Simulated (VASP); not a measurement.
# SiTeS (P-6m2) in VASP: single point with PBE

Aim: the single point of SiTeS with PBE.

All numbers are computed with VASP 6.6.1; they aren't measurements. Logs are shortened: lines on timing, memory, paths and dates and some standing lists are left out, and cuts for length are marked.

## (1) The cell of the first run

The structure is hexagonal, space group P-6m2 (No. 187). Conventional cell: a = 4.296 Å, b = 4.296 Å, c = 3.951 Å, α = 90.00°, β = 90.00°, γ = 120.00°. Si (site symmetry -6m2) has 3 S at 2.48 Å and 6 Te at 3.17 Å within 3.3 Å. Te (site symmetry -6m2) has 6 Si at 3.17 Å and 6 S at 3.17 Å and 8 Te at 3.95 to 4.30 Å within 4.3 Å. Within 3.3 Å of S (site symmetry -6m2) lie 3 Si at 2.48 Å and 6 Te at 3.17 Å.

The cell was generated, and may not be a known phase.

## (2) Single point, PBE

INCAR reads:

```
SYSTEM = SiTeS
  ALGO = Normal
  EDIFF = 1E-6
  ENCUT = 500
  GGA = PE
  GGA_COMPAT = .FALSE.
  ISIF = 2
  ISMEAR = 0
  LASPH = .TRUE.
  LCHARG = .TRUE.
  LELF = .TRUE.
  LREAL = .FALSE.
  LVHAR = .TRUE.
  LWAVE = .FALSE.
  NBANDS = 15
  NELM = 120
  PREC = Accurate
  SIGMA = 0.1
```

KPOINTS reads:

```
k-points
0
G
  12 12 12
  0 0 0
```

POSCAR reads:

```
SiTeS
1.0
    4.2956905261      0.0000000000      0.0000000000
   -2.1478452631      3.7201771224      0.0000000000
    0.0000000000      0.0000000000      3.9514106804
Si Te S
1 1 1
Direct
    0.3333333333      0.6666666667      0.5000000000
    0.6666666667      0.3333333333      0.0000000000
    0.0000000000      0.0000000000      0.5000000000
```

Potentials or basis: VASP PAW PBE potentials, release 64 (Si, Te, S).

Launch:

```console
$ cat potpaw_PBE.64/Si/POTCAR potpaw_PBE.64/Te/POTCAR potpaw_PBE.64/S/POTCAR > POTCAR
$ mpirun -np 1 vasp_std > vasp.out
```

OUTCAR:

```text
SYSTEM = SiTeS
   EDIFF = 1E-6
   ENCUT = 500
   GGA = PE
   ISIF = 2
   ISMEAR = 0
   LASPH = .TRUE.
   LREAL = .FALSE.
   NELM = 120
   PREC = Accurate

 ion  position               nearest neighbor table
   1  0.333  0.667  0.500-   3 2.48   3 2.48   3 2.48   2 3.17   2 3.17   2 3.17   2 3.17   2 3.17
                             2 3.17
   2  0.667  0.333  0.000-   1 3.17   1 3.17   1 3.17   1 3.17   3 3.17   3 3.17   3 3.17   3 3.17
                             3 3.17   3 3.17   1 3.17   1 3.17
   3  0.000  0.000  0.500-   1 2.48   1 2.48   1 2.48   2 3.17   2 3.17   2 3.17   2 3.17   2 3.17
                             2 3.17

  LATTYP: Found a hexagonal cell.
 ALAT       =     4.2956905261
 C/A-ratio  =     0.9198545976

  Lattice vectors:

 A1 = (   4.2956905261,   0.0000000000,   0.0000000000)
 A2 = (  -2.1478452631,   3.7201771224,   0.0000000000)
 A3 = (   0.0000000000,   0.0000000000,   3.9514106804)

Analysis of symmetry for initial positions (statically):
=====================================================================
 Subroutine PRICEL returns:
 Original cell was already a primitive cell.

 Routine SETGRP: Setting up the symmetry group for a
 hexagonal supercell.

 Subroutine GETGRP returns: Found 12 space group operations
 (whereof 12 operations were pure point group operations)
 out of a pool of 24 trial point group operations.

The static configuration has the point symmetry D_3h.

Analysis of symmetry for dynamics (positions and initial velocities):
=====================================================================
 Subroutine PRICEL returns:
 Original cell was already a primitive cell.

 Routine SETGRP: Setting up the symmetry group for a
 hexagonal supercell.

 Subroutine GETGRP returns: Found 12 space group operations
 (whereof 12 operations were pure point group operations)
 out of a pool of 24 trial point group operations.

The dynamic configuration has the point symmetry D_3h.

 Subroutine INISYM returns: Found 12 space group operations
 (whereof 12 operations are pure point group operations),
 and found     1 'primitive' translations

----------------------------------------------------------------------------------------

                                     Primitive cell

  volume of cell :      63.1464

  direct lattice vectors                    reciprocal lattice vectors
     4.295690526  0.000000000  0.000000000     0.232791444  0.134402203  0.000000000
    -2.147845263  3.720177122  0.000000000     0.000000000  0.268804406  0.000000000
     0.000000000  0.000000000  3.951410680     0.000000000  0.000000000  0.253074175

  length of vectors
     4.295690526  4.295690526  3.951410680     0.268804406  0.268804406  0.253074175

  position of ions in fractional coordinates (direct lattice)
     0.333333333  0.666666667  0.500000000
     0.666666667  0.333333333  0.000000000
     0.000000000  0.000000000  0.500000000

  ion indices of the primitive-cell ions
   primitive index   ion index
                 1           1
                 2           2
                 3           3

----------------------------------------------------------------------------------------

 KPOINTS: k-points

Automatic generation of k-mesh.
 Grid dimensions read from file:
 generate k-points for:   12   12   12

 Generating k-lattice:

  Cartesian coordinates                     Fractional coordinates (reciprocal lattice)
     0.019399287  0.011200184  0.000000000     0.083333333 -0.000000000  0.000000000
     0.000000000  0.022400367  0.000000000     0.000000000  0.083333333  0.000000000
     0.000000000  0.000000000  0.021089515     0.000000000  0.000000000  0.083333333

  Length of vectors
     0.022400367  0.022400367  0.021089515

  Shift w.r.t. Gamma in fractional coordinates (k-lattice)
     0.000000000  0.000000000  0.000000000

 Subroutine IBZKPT returns following result:
 ===========================================

 Found    133 irreducible k-points:

 Following reciprocal coordinates:
            Coordinates               Weight
  0.000000  0.000000  0.000000      1.000000
  0.083333 -0.000000  0.000000      6.000000
  0.166667 -0.000000  0.000000      6.000000
  0.250000 -0.000000  0.000000      6.000000
  0.333333 -0.000000  0.000000      6.000000
  0.416667 -0.000000  0.000000      6.000000
[... 16 lines left out ...]
  0.250000 -0.000000  0.083333     12.000000
  0.333333 -0.000000  0.083333     12.000000
 [... further k-points ...]
   k-points           NKPTS =    133   k-points in BZ     NKDIM =    133   number of bands    NBANDS=     15
   number of dos      NEDOS =    301   number of ions     NIONS =      3
   total plane-waves  NPLWV =  30720
   dimension x,y,z NGX =    32 NGY =   32 NGZ =   30
   dimension x,y,z NGXF=    64 NGYF=   64 NGZF=   60
   ions per type =               1   1   1
   NGX,Y,Z   is equivalent  to a cutoff of  12.38, 12.38, 12.62 a.u.
   NGXF,Y,Z  is equivalent  to a cutoff of  24.77, 24.77, 25.24 a.u.
 SYSTEM =  SiTeS
   PREC   = accura    normal or accurate (medium, high low for compatibility)
   ISTART =      0    job   : 0-new  1-cont  2-samecut
   ICHARG =      2    charge: 1-file 2-atom 10-const
   ISPIN  =      1    spin polarized calculation?
   LNONCOLLINEAR =      F non collinear calculations
   LSORBIT =      F    spin-orbit coupling
   LASPH  =      T    aspherical Exc in radial PAW
   ENCUT  =  500.0 eV  36.75 Ry    6.06 a.u.   7.83  7.83  7.20*2*pi/ulx,y,z
   NELM   =    120;   NELMIN=  2; NELMDL= -5     # of ELM steps
   EDIFF  = 0.1E-05   stopping-criterion for ELM
   LREAL  =      F    real-space projection
   EDIFFG = 0.1E-04   stopping-criterion for IOM
   NSW    =      0    number of steps for IOM
   IBRION =     -1    ionic relax: 0-MD 1-quasi-New 2-CG
   NFREE  =      0    steps in history (QN), initial steepest desc. (CG)
   ISIF   =      2    stress and relaxation
   ISYM   =      2    0-nonsym 1-usesym 2-fastsym
   POTIM  = 0.5000    time-step for ionic-motion
   TEBEG  =    0.0;   TEEND  =   0.0 temperature during run
   PSTRESS=    0.0 pullay stress
   NELECT =      16.0000    total number of electrons
   NUPDOWN=      -1.0000    fix difference up-down
   EMIN   =  10.00;   EMAX   =-10.00  energy-range for DOS
   EFERMI =   0.00;   METHOD = LEGACY
   ISMEAR =     0;   SIGMA  =   0.10  broadening in eV -4-tet -1-fermi 0-gaus
   EFERMI_NEDOS =   21; number of points for ismear=-14 and -15
   IALGO  =     38    algorithm
   IMIX   =      4    mixing-type and parameters
     AMIX     =   0.40;   BMIX     =  1.00
     AMIX_MAG =   1.60;   BMIX_MAG =  1.00
  volume/ion in A,a.u.               =      21.05       142.04
  Fermi-wavevector in a.u.,A,eV,Ry     =   1.035934  1.957631 14.601206  1.073158
  Thomas-Fermi vector in A             =   2.170300
   LORBIT       =      0    0 simple, 1 ext, 2 COOP (PROOUT), +10 PAW based schemes
   GGA     = PE    functional components
   LHFCALC =     F    Hartree Fock is set to
   AEXX    =    0.0000 exact exchange contribution
   IVDW    =     0    specifies the selected vdW correction
   LEPSILON=     F    determine dielectric tensor
   LRPA    =     F    only Hartree local field effects (RPA)
 non-spin polarized calculation
 Gauss-broadening in eV      SIGMA  =   0.10
  energy-cutoff  :      500.00
  volume of cell :       63.15
 maximum number of plane-waves:      1622
 NGX is ok and might be reduce to    32

 number of electron      16.0000001 magnetization

 Free energy of the ion-electron system (eV)
  ---------------------------------------------------
  ext. energy  EPLUGINS =         0.00000000
  ---------------------------------------------------
  free energy    TOTEN  =       -11.15998271 eV

  energy without entropy =      -11.14932906  energy(sigma->0) =      -11.15465588

 E-fermi :   7.4098     XC(G=0): -10.2765

 val. band max:        7.4054207197   @ k =   0.5000  -0.0000   0.0833
 cond. band min:       7.4192598044   @ k =   0.0000   0.0000   0.3333
 fundamental gap:      0.0138390847
 Fermi energy:         7.4098087318

 k-point     1 :       0.0000    0.0000    0.0000
  band No.  band energies     occupation
      1      -7.6129      2.00000
      2      -2.4435      2.00000
      3       2.9079      2.00000
      4       2.9079      2.00000
      5       3.0685      2.00000
      6       3.2088      2.00000
      7       5.1668      2.00000
      8       5.1668      2.00000
      9       8.7745      0.00000
     10      10.1341      0.00000
     11      11.8822      0.00000
     12      11.8822      0.00000
     13      11.9210      0.00000
     14      15.7538      0.00000
     15      15.7538      0.00000

 k-point     2 :       0.0833   -0.0000    0.0000
  band No.  band energies     occupation
      1      -7.5585      2.00000
      2      -2.5204      2.00000
      3       2.1954      2.00000
      4       2.7455      2.00000
      5       3.1315      2.00000
      6       3.6223      2.00000
      7       5.4126      2.00000
      8       5.6056      2.00000
      9       8.6526      0.00000
     10      10.3540      0.00000
     11      11.6075      0.00000
     12      11.6717      0.00000
     13      11.8312      0.00000
     14      15.3866      0.00000
     15      15.6588      0.00000

 k-point     3 :       0.1667   -0.0000    0.0000
  band No.  band energies     occupation
      1      -7.3991      2.00000
      2      -2.7465      2.00000
      3       1.3077      2.00000
      4       2.4055      2.00000
      5       3.3180      2.00000
      6       3.9864      2.00000
      7       5.9886      2.00000
      8       6.5272      2.00000
      9       8.3124      0.00000
     10      10.8152      0.00000
     11      11.0736      0.00000
     12      11.1444      0.00000
     13      11.7239      0.00000
     14      14.8563      0.00000
     15      15.7427      0.00000

 k-point     4 :       0.2500   -0.0000    0.0000
  band No.  band energies     occupation
      1      -7.1481      2.00000
      2      -3.1040      2.00000
      3       0.5554      2.00000
      4       2.0627      2.00000
      5       3.6186      2.00000
      6       4.3863      2.00000
      7       6.6722      2.00000
      8       7.4378      0.69219
      9       7.8053      0.00000
     10      10.2102      0.00000
     11      10.4249      0.00000
     12      11.6593      0.00000
     13      12.0902      0.00000
     14      14.4128      0.00000
     15      15.2723      0.00000
[... 307 lines left out ...]
 k-point    22 :       0.1667   -0.0000    0.0833
  band No.  band energies     occupation
      1      -7.3595      2.00000
      2      -2.7980      2.00000
      3       1.2501      2.00000
      4       2.4382      2.00000
      5       3.2280      2.00000
      6       4.1400      2.00000
      7       6.0144      2.00000
      8       6.6096      2.00000
      9       8.0907      0.00000
     10      10.3580      0.00000
     11      11.1333      0.00000
     12      11.3968      0.00000
     13      11.5718      0.00000
     14      14.9477      0.00000
     15      15.5672      0.00000

 k-point    23 :       0.2500   -0.0000    0.0833
  band No.  band energies     occupation
      1      -7.1113      2.00000
      2      -3.1204      2.00000
      3       0.5168      2.00000
      4       2.1008      2.00000
      5       3.3650      2.00000
      6       4.6456      2.00000
      7       6.6630      2.00000
      8       7.3793      1.33351
      9       7.6482      0.00075
     10       9.8325      0.00000
     11      10.8547      0.00000
     12      11.3508      0.00000
     13      12.2788      0.00000
     14      14.6843      0.00000
     15      15.5167      0.00000

 k-point    24 :       0.3333   -0.0000    0.0833
  band No.  band energies     occupation
      1      -6.8052      2.00000
      2      -3.5272      2.00000
      3      -0.0122      2.00000
      4       1.8334      2.00000
      5       3.6508      2.00000
      6       5.0894      2.00000
      7       6.9356      2.00000
      8       7.2387      1.98448
      9       7.9566      0.00000
     10       9.6854      0.00000
     11      10.4471      0.00000
     12      11.4894      0.00000
     13      13.4098      0.00000
     14      14.3686      0.00000
     15      15.2995      0.00000

 [... further k-points ...]

------------------------ aborting loop because EDIFF is reached ----------------------------------------

  FORCE on cell =-STRESS in cart. coord.  units (eV):
  Direction    XX          YY          ZZ          XY          YZ          ZX
  --------------------------------------------------------------------------------------
  -------------------------------------------------------------------------------------
  Total       -0.0263864     -0.0263864     -0.0386566      0.0000000     -0.0000000      0.0000000
  in kB       -0.6694874     -0.6694874     -0.9808121      0.0000000     -0.0000000      0.0000000
  external PRESSURE =      -0.7732623 kB  Pullay stress =       0.0000000 kB

 VOLUME and BASIS-vectors are now :
 -----------------------------------------------------------------------------
  energy-cutoff  :      500.00
  volume of cell :       63.15
      direct lattice vectors                 reciprocal lattice vectors
     4.295690526  0.000000000  0.000000000     0.232791444  0.134402203  0.000000000
    -2.147845263  3.720177122  0.000000000     0.000000000  0.268804406  0.000000000
     0.000000000  0.000000000  3.951410680     0.000000000  0.000000000  0.253074175

 POSITION                                       TOTAL-FORCE (eV/Angst)
 -----------------------------------------------------------------------------------
     -0.00000      2.48012      1.97571         0.000000     -0.000000      0.000000
      2.14785      1.24006      0.00000        -0.000000      0.000000      0.000000
      0.00000      0.00000      1.97571        -0.000000      0.000000      0.000000
 -----------------------------------------------------------------------------------
    total drift:                                0.000000     -0.000000      0.000000

  FREE ENERGIE OF THE ION-ELECTRON SYSTEM (eV)
  ---------------------------------------------------
  free  energy   TOTEN  =       -11.1599827120 eV

  energy  without entropy=      -11.1493290556  energy(sigma->0) =      -11.15465588
```

Run time: 59 s. Hardware: 1 thread of Intel Xeon (Emerald Rapids), shared host; peak memory 0.27 GiB.

What came out:

```yaml
Free_energy: -11.1600 eV
Pressure: -0.1 GPa
Band_gap_on_the_k_mesh: zero (bands 8 and 9 overlap by 1.31 eV)
```

Caveat: spin-orbit coupling is left out, which moves the levels of the heavy elements.
